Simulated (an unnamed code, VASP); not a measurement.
# Mg in VASP and in the unnamed code

```xyz
2
Lattice="3.1720 0.0000 0.0000 -1.5860 2.7471 0.0000 0.0000 0.0000 5.1412" Properties=species:S:1:pos:R:3 pbc="T T T"
Mg    0.0000    1.8314    1.2853
Mg    1.5860    0.9157    3.8559
```

Alike in both runs: task single point; functional PBE; k mesh 6 × 6 × 4; occupations gaussian, width 0.1 eV; no spin polarisation.

|  | VASP | unnamed code |
| --- | --- | --- |
| version | VASP 6.6.1 | unnamed code |
| potentials or method | VASP PAW PBE potentials, release 64 (Mg) | scalar-relativistic, plane waves, PAW |
| plane-wave cutoff (eV) | 600 | 420 |
| valence electrons in the cell | 4 | 20 |

The unnamed code gave:

| Property | Result |
| --- | --- |
| gap on the k mesh at the Fermi level (eV) | none |
| pressure (GPa) | 1.0 |
| traceless stress, the component that is largest in VASP (GPa) | 0.21 |

Estimate VASP's values.

gap on the k mesh at the Fermi level (eV): none; pressure (GPa): 0.9; traceless stress, the component that is largest in VASP (GPa): 0.21.

A gap of «none» marks a metal or a gap that the smearing closes. With one functional, cell and mesh, what is left measures potentials, basis and numerics. VASP's potentials hold 4 valence electrons a cell and the unnamed code's 20, so a difference there can come from the potentials and not from the codes.

The k mesh is coarse, so the values compare programs but aren't converged.
